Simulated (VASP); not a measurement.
Set up this calculation in VASP 6.6.1, as the native input.

```
Task                   : relaxation of cell and atoms
Functional             : MS2
Potentials or basis    : VASP PAW PBE potentials, release 64 (P, B)
Cutoff                 : 670 eV
k mesh                 : 10 × 10 × 10
Occupations            : gaussian, width 0.03 eV
Spin                   : no spin polarisation
Tolerance level        : tight
Purpose                : cell
Passes                 : 3
Further INCAR settings : ALGO = Normal; EDIFF = 1e-07
```

The system is BP.

```
P B
1.0
     0.00000    2.28403    2.28403
     2.28403    0.00000    2.28403
     2.28403    2.28403    0.00000
P B
1 1
Cartesian
  3.4260 3.4260 3.4260
  0.0000 0.0000 0.0000
```

One way to write it, as run:

POSCAR

```
BP
1.0
    0.0000000000      2.2840269280      2.2840269280
    2.2840269280      0.0000000000      2.2840269280
    2.2840269280      2.2840269280      0.0000000000
P B
1 1
Direct
    0.7500000000      0.7500000000      0.7500000000
    0.0000000000      0.0000000000      0.0000000000
```

INCAR.step1

```
SYSTEM = BP
METAGGA = MS2
ISMEAR = 0
SIGMA = 0.03
LWAVE = .FALSE.
LCHARG = .FALSE.
NSW = 80
PREC = Accurate
LASPH = .TRUE.
LREAL = .FALSE.
ALGO = Normal
EDIFF = 1E-7
NELM = 120
GGA_COMPAT = .FALSE.
IBRION = 2
ISIF = 3
EDIFFG = -0.002
NELMIN = 4
ENCUT = 670
EFERMI = MIDGAP
LMIXTAU = .TRUE.
POTIM = 0.5
```

INCAR.step4

```
SYSTEM = BP
METAGGA = MS2
ISMEAR = 0
SIGMA = 0.03
LWAVE = .FALSE.
LCHARG = .FALSE.
PREC = Accurate
LASPH = .TRUE.
LREAL = .FALSE.
ALGO = Normal
EDIFF = 1E-7
NELM = 120
GGA_COMPAT = .FALSE.
ISIF = 2
ENCUT = 670
EFERMI = MIDGAP
LMIXTAU = .TRUE.
```

KPOINTS

```
Automatic mesh
0
Gamma
  10 10 10
  0 0 0
```

Potentials or basis: VASP PAW PBE potentials, release 64 (P, B).

Launch:

```sh
$ cat potpaw_PBE.64/P/POTCAR potpaw_PBE.64/B/POTCAR > POTCAR
$ cp INCAR.step1 INCAR
$ cp POSCAR.step1 POSCAR
$ mpirun -np 1 vasp_std > vasp.out
$ cp CONTCAR POSCAR
$ mpirun -np 1 vasp_std > vasp.out
$ cp CONTCAR POSCAR
$ mpirun -np 1 vasp_std > vasp.out
$ cp CONTCAR POSCAR
$ cp INCAR.step4 INCAR
$ mpirun -np 1 vasp_std > vasp.out
```

It gave:

```json
{
  "Relaxed volume": "11.55 Å³/atom",
  "Relaxed cell": "a = 3.197 Å, b = 3.197 Å, c = 3.197 Å, α = 60.00°, β = 60.00°, γ = 60.00°",
  "Space group after relaxing (to 0.1 Å)": "F-43m (No. 216)",
  "Energy gained by relaxing": "5.8 meV/atom",
  "Ionic steps": "5",
  "Pressure after relaxing": "0.0 GPa",
  "Band gap on the k mesh": "1.70 eV (least direct gap 4.20 eV)"
}
```

Caveat: the PAW data sets were made with another functional, which shifts forces and pressure a little.

Run time: 7.3 min on 1 thread of Intel(R) Xeon(R) Platinum 8259CL CPU @ 2.50GHz (Skylake/Cascade Lake), with other jobs on the host, peak memory 0.17 GiB.
